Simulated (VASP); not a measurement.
# InP in VASP: relaxation of the atoms with PBEsol

Aim: the relaxation of the atoms of InP with PBEsol.

Everything below comes from runs of VASP 6.6.1. Logs are shortened: lines on timing, memory, paths and dates and some standing lists are left out, and cuts for length are marked.

## Step 1: The cell of the first run

The cell holds a slab with vacuum, 6 atoms: a = 4.157 Å, b = 5.878 Å, c = 19.157 Å, α = 90.00°, β = 90.00°, γ = 90.00°.

## Step 2: Relaxation of the atoms, PBEsol

INCAR reads:

```
ALGO = Normal
DIPOL = 0.5 0.5 0.500
EDIFF = 1E-6
EDIFFG = -0.02
ENCUT = 520
GGA = PS
IBRION = 2
IDIPOL = 3
ISIF = 2
ISMEAR = 0
KPAR = 4
LASPH = True
LCHARG = False
LDIPOL = True
LREAL = False
LWAVE = False
NELM = 80
NSW = 80
PREC = Accurate
SIGMA = 0.05
```

KPOINTS reads:

```
k-points
0
Gamma
  8 6 1
```

POSCAR reads:

```
InP
1.0
    4.1565024020      0.0000000000      0.0000000000
    0.0000000000      5.8781820690      0.0000000000
    0.0000000000      0.0000000000     19.1565024020
In P
3 3
Direct
    0.5000000000      0.5000000000      0.3915119703
    0.0000000000      0.0000000000      0.5000000000
    0.5000000000      0.5000000000      0.6084880297
    0.0000000000      0.7500000000      0.3915119703
    0.5000000000      0.2500000000      0.5000000000
    0.0000000000      0.7500000000      0.6084880297
```

Potentials or basis: VASP PAW PBE potentials, release 64 (In_d, P).

Launch:

```bash
cat potpaw_PBE.64/In_d/POTCAR potpaw_PBE.64/P/POTCAR > POTCAR
mpirun -np 4 vasp_std > vasp.out
```

OUTCAR:

```text
EDIFF = 1E-6
   EDIFFG = -0.02
   ENCUT = 520
   GGA = PS
   IBRION = 2
   ISIF = 2
   ISMEAR = 0
   LASPH = True
   LREAL = False
   NELM = 80
   NSW = 80
   PREC = Accurate

 ion  position               nearest neighbor table
   1  0.500  0.500  0.392-   4 2.55   4 2.55   5 2.55
   2  0.000  0.000  0.500-   5 2.55   5 2.55   6 2.55   4 2.55
   3  0.500  0.500  0.608-   6 2.55   6 2.55   5 2.55
   4  0.000  0.750  0.392-   1 2.55   1 2.55   2 2.55
   5  0.500  0.250  0.500-   2 2.55   2 2.55   3 2.55   1 2.55
   6  0.000  0.750  0.608-   3 2.55   3 2.55   2 2.55

  LATTYP: Found a simple orthorhombic cell.
 ALAT       =     4.1565024020
 B/A-ratio  =     1.4142135624
 C/A-ratio  =     4.6088033999

  Lattice vectors:

 A1 = (   4.1565024020,   0.0000000000,   0.0000000000)
 A2 = (   0.0000000000,   5.8781820690,   0.0000000000)
 A3 = (   0.0000000000,   0.0000000000,  19.1565024020)

Analysis of symmetry for initial positions (statically):
=====================================================================
 Subroutine PRICEL returns:
 Original cell was already a primitive cell.

 Routine SETGRP: Setting up the symmetry group for a
 simple orthorhombic supercell.

 Subroutine GETGRP returns: Found  4 space group operations
 (whereof  4 operations were pure point group operations)
 out of a pool of  8 trial point group operations.

The static configuration has the point symmetry C_2v.

Analysis of symmetry for dynamics (positions and initial velocities):
=====================================================================
 Subroutine PRICEL returns:
 Original cell was already a primitive cell.

 Routine SETGRP: Setting up the symmetry group for a
 simple orthorhombic supercell.

 Subroutine GETGRP returns: Found  4 space group operations
 (whereof  4 operations were pure point group operations)
 out of a pool of  8 trial point group operations.

The dynamic configuration has the point symmetry C_2v.

 Subroutine INISYM returns: Found  4 space group operations
 (whereof  4 operations are pure point group operations),
 and found     1 'primitive' translations

----------------------------------------------------------------------------------------

                                     Primitive cell

  volume of cell :     468.0447

  direct lattice vectors                    reciprocal lattice vectors
     4.156502402  0.000000000  0.000000000     0.240586893  0.000000000  0.000000000
     0.000000000  5.878182069  0.000000000     0.000000000  0.170120624  0.000000000
     0.000000000  0.000000000 19.156502402     0.000000000  0.000000000  0.052201596

  length of vectors
     4.156502402  5.878182069 19.156502402     0.240586893  0.170120624  0.052201596

  position of ions in fractional coordinates (direct lattice)
     0.500000000  0.500000000  0.391511970
     0.000000000  0.000000000  0.500000000
     0.500000000  0.500000000  0.608488030
     0.000000000  0.750000000  0.391511970
     0.500000000  0.250000000  0.500000000
     0.000000000  0.750000000  0.608488030

  ion indices of the primitive-cell ions
   primitive index   ion index
                 1           1
                 2           2
                 3           3
                 4           4
                 5           5
                 6           6

----------------------------------------------------------------------------------------

 KPOINTS: k-points

Automatic generation of k-mesh.
 Grid dimensions read from file:
 generate k-points for:    8    6    1

 Generating k-lattice:
[... 24 lines left out ...]
  0.000000  0.166667  0.000000      2.000000
[... 12 lines left out ...]
  0.375000  0.500000  0.000000      2.000000
  0.500000  0.500000  0.000000      1.000000
   k-points           NKPTS =     20   k-points in BZ     NKDIM =     20   number of bands    NBANDS=     32
   number of dos      NEDOS =    301   number of ions     NIONS =      6
   total plane-waves  NPLWV = 221184
   dimension x,y,z NGX =    32 NGY =   48 NGZ =  144
   dimension x,y,z NGXF=    64 NGYF=   96 NGZF=  288
   ions per type =               3   3
   NGX,Y,Z   is equivalent  to a cutoff of  12.80, 13.58, 12.50 a.u.
   NGXF,Y,Z  is equivalent  to a cutoff of  25.60, 27.15, 24.99 a.u.
 SYSTEM =  unknown system
   PREC   = accura    normal or accurate (medium, high low for compatibility)
   ISTART =      0    job   : 0-new  1-cont  2-samecut
   ICHARG =      2    charge: 1-file 2-atom 10-const
   ISPIN  =      1    spin polarized calculation?
   LNONCOLLINEAR =      F non collinear calculations
   LSORBIT =      F    spin-orbit coupling
   LASPH  =      T    aspherical Exc in radial PAW
   ENCUT  =  520.0 eV  38.22 Ry    6.18 a.u.   7.73 10.93 35.62*2*pi/ulx,y,z
   NELM   =     80;   NELMIN=  2; NELMDL= -5     # of ELM steps
   EDIFF  = 0.1E-05   stopping-criterion for ELM
   LREAL  =      F    real-space projection
   EDIFFG = -.2E-01   stopping-criterion for IOM
   NSW    =     80    number of steps for IOM
   IBRION =      2    ionic relax: 0-MD 1-quasi-New 2-CG
   NFREE  =      1    steps in history (QN), initial steepest desc. (CG)
   ISIF   =      2    stress and relaxation
   ISYM   =      2    0-nonsym 1-usesym 2-fastsym
   POTIM  = 0.5000    time-step for ionic-motion
   TEBEG  =    0.0;   TEEND  =   0.0 temperature during run
   PSTRESS=    0.0 pullay stress
   NELECT =      54.0000    total number of electrons
   NUPDOWN=      -1.0000    fix difference up-down
   EMIN   =  10.00;   EMAX   =-10.00  energy-range for DOS
   EFERMI =   0.00;   METHOD = LEGACY
   ISMEAR =     0;   SIGMA  =   0.05  broadening in eV -4-tet -1-fermi 0-gaus
   EFERMI_NEDOS =   21; number of points for ismear=-14 and -15
   IALGO  =     38    algorithm
   IMIX   =      4    mixing-type and parameters
     AMIX     =   0.40;   BMIX     =  1.00
     AMIX_MAG =   1.60;   BMIX_MAG =  1.00
  volume/ion in A,a.u.               =      78.01       526.42
  Fermi-wavevector in a.u.,A,eV,Ry     =   0.796973  1.506061  8.641959  0.635166
  Thomas-Fermi vector in A             =   1.903600
   LORBIT       =      0    0 simple, 1 ext, 2 COOP (PROOUT), +10 PAW based schemes
   GGA     = PS    functional components
   LHFCALC =     F    Hartree Fock is set to
   AEXX    =    0.0000 exact exchange contribution
   IVDW    =     0    specifies the selected vdW correction
   LEPSILON=     F    determine dielectric tensor
   LRPA    =     F    only Hartree local field effects (RPA)
 conjugate gradient relaxation of ions
 non-spin polarized calculation
 Gauss-broadening in eV      SIGMA  =   0.05
  energy-cutoff  :      520.00
  volume of cell :      468.04
 maximum number of plane-waves:     12648
 NGX is ok and might be reduce to    32

--------------------------------------- Ionic step        1  -------------------------------------------

 number of electron      54.0000001 magnetization

 Free energy of the ion-electron system (eV)
  ---------------------------------------------------
  ext. energy  EPLUGINS =         0.00000000
  ---------------------------------------------------
  free energy    TOTEN  =       -24.10723758 eV

  energy without entropy =      -24.10377714  energy(sigma->0) =      -24.10550736

------------------------ aborting loop because EDIFF is reached ----------------------------------------

  FORCE on cell =-STRESS in cart. coord.  units (eV):
  Direction    XX          YY          ZZ          XY          YZ          ZX
  --------------------------------------------------------------------------------------
  -------------------------------------------------------------------------------------
  Total       -2.5593594     -3.3688283      1.5408202      0.0000000      0.0000000      0.0000000
  in kB       -8.7610181    -11.5319345      5.2744266      0.0000000      0.0000000      0.0000000
  external PRESSURE =      -5.0061753 kB  Pullay stress =       0.0000000 kB
[... 101 lines left out ...]
  FREE ENERGIE OF THE ION-ELECTRON SYSTEM (eV)
  ---------------------------------------------------
  free  energy   TOTEN  =       -24.8405943082 eV

  energy  without entropy=      -24.8405943082  energy(sigma->0) =      -24.84059431

[... ionic steps 4 to 10 ...]

--------------------------------------- Ionic step       11  -------------------------------------------

 number of electron      54.0000014 magnetization

 dipolmoment           0.000000      0.000000      0.000000 electrons x Angstroem

------------------------ aborting loop because EDIFF is reached ----------------------------------------

  FORCE on cell =-STRESS in cart. coord.  units (eV):
  Direction    XX          YY          ZZ          XY          YZ          ZX
  --------------------------------------------------------------------------------------
  -------------------------------------------------------------------------------------
  Total       -2.2006778     -1.8083154     -0.0500957      0.0000000      0.0000000      0.0000000
  in kB       -7.5332044     -6.1900974     -0.1714841      0.0000000      0.0000000      0.0000000
  external PRESSURE =      -4.6315953 kB  Pullay stress =       0.0000000 kB
[... 67 lines left out ...]
--------------------------------------- Ionic step       13  -------------------------------------------

 number of electron      54.0000013 magnetization

 dipolmoment           0.000000      0.000000     -0.000000 electrons x Angstroem

 Free energy of the ion-electron system (eV)
  ---------------------------------------------------
  ext. energy  EPLUGINS =         0.00000000
  ---------------------------------------------------
  free energy    TOTEN  =       -25.24754615 eV

  energy without entropy =      -25.24754615  energy(sigma->0) =      -25.24754615

 E-fermi :  -1.6830     XC(G=0):  -3.7331

 val. band max:       -1.9058314893   @ k =   0.0000   0.0000   0.0000
 cond. band min:      -1.3691618300   @ k =   0.5000   0.0000   0.0000
 fundamental gap:      0.5366696594
 Fermi energy:        -1.6829630448

 k-point     1 :       0.0000    0.0000    0.0000
  band No.  band energies     occupation
      1     -16.2197      2.00000
      2     -16.1688      2.00000
      3     -16.1484      2.00000
      4     -16.0301      2.00000
      5     -16.0237      2.00000
      6     -16.0090      2.00000
[... 689 lines left out ...]
     31       1.1639      0.00000
     32       1.7819      0.00000

------------------------ aborting loop because EDIFF is reached ----------------------------------------

 vacuum level on the upper side and lower side of the slab       (xc-potential included)        -0.008        -0.008

  FORCE on cell =-STRESS in cart. coord.  units (eV):
  Direction    XX          YY          ZZ          XY          YZ          ZX
  --------------------------------------------------------------------------------------
  -------------------------------------------------------------------------------------
  Total       -2.1821146     -1.7660015     -0.0230843      0.0000000      0.0000000      0.0000000
  in kB       -7.4696601     -6.0452513     -0.0790207      0.0000000      0.0000000      0.0000000
  external PRESSURE =      -4.5313107 kB  Pullay stress =       0.0000000 kB
[... 21 lines left out ...]
  FREE ENERGIE OF THE ION-ELECTRON SYSTEM (eV)
  ---------------------------------------------------
  free  energy   TOTEN  =       -25.2475461458 eV

  energy  without entropy=      -25.2475461458  energy(sigma->0) =      -25.24754615

 reached required accuracy - stopping structural energy minimisation

 vacuum level on the upper side and lower side of the slab         3.293         3.293
```

Run time: 33 min. Hardware: 4 MPI ranks of Intel Xeon Platinum 8259CL at 2.50GHz (Skylake/Cascade Lake), shared host; peak memory 0.71 GiB.

What came out:

```yaml
Free_energy: -25.2475 eV
Energy_gained_by_relaxing: 190.1 meV/atom
Ionic_steps: 13
Largest_force_after_relaxing: 0.009 eV/Å
Band_gap_on_the_k_mesh: 0.54 eV (least direct gap 1.05 eV)
```

Forces on the atoms (eV/Å):
```
In   0.000  0.001  0.000
In   0.000  0.005  0.000
In   0.000  0.001  0.000
P    0.000  0.001 -0.006
P    0.000 -0.009  0.000
P    0.000  0.001  0.006
```

Step by step:
| step | energy change (eV) | largest force (eV/Å) | pressure (GPa) |
| --- | --- | --- | --- |
| 1 | 0.0000 | 1.4237 | -0.50 |
| 2 | -0.3528 | 1.1507 | -0.46 |
| 3 | -0.7334 | 1.1484 | -0.25 |
| 4 | -1.0213 | 0.5722 | -0.58 |
| 5 | -1.0876 | 0.4078 | -0.81 |
| 6 | -1.1192 | 0.2563 | -0.75 |
| 7 | -1.1319 | 0.1732 | -0.66 |
| 8 | -1.1374 | 0.0934 | -0.58 |
| 9 | -1.1375 | 0.0918 | -0.56 |
| 10 | -1.1400 | 0.0340 | -0.50 |
| 11 | -1.1402 | 0.0210 | -0.46 |
| 12 | -1.1402 | 0.0231 | -0.46 |
| 13 | -1.1403 | 0.0085 | -0.45 |

Final structure:
```yaml
crystal:
  lattice:
    - [4.15650, 0.00000, 0.00000]
    - [0.00000, 5.87818, 0.00000]
    - [0.00000, 0.00000, 19.15650]
  atoms:
    - { symbol: In, position: [0.50000, 0.53528, 0.41003] }
    - { symbol: In, position: [0.00000, 0.95688, 0.50000] }
    - { symbol: In, position: [0.50000, 0.53528, 0.58997] }
    - { symbol: P, position: [0.00000, 0.75374, 0.37965] }
    - { symbol: P, position: [0.50000, 0.21509, 0.50000] }
    - { symbol: P, position: [0.00000, 0.75374, 0.62035] }
```

Caveat: semilocal functionals underestimate gaps, and a narrow one can read as zero; the PAW data sets were made with another functional, which shifts forces and pressure a little; spin-orbit coupling is left out, which moves the levels of the heavy elements.
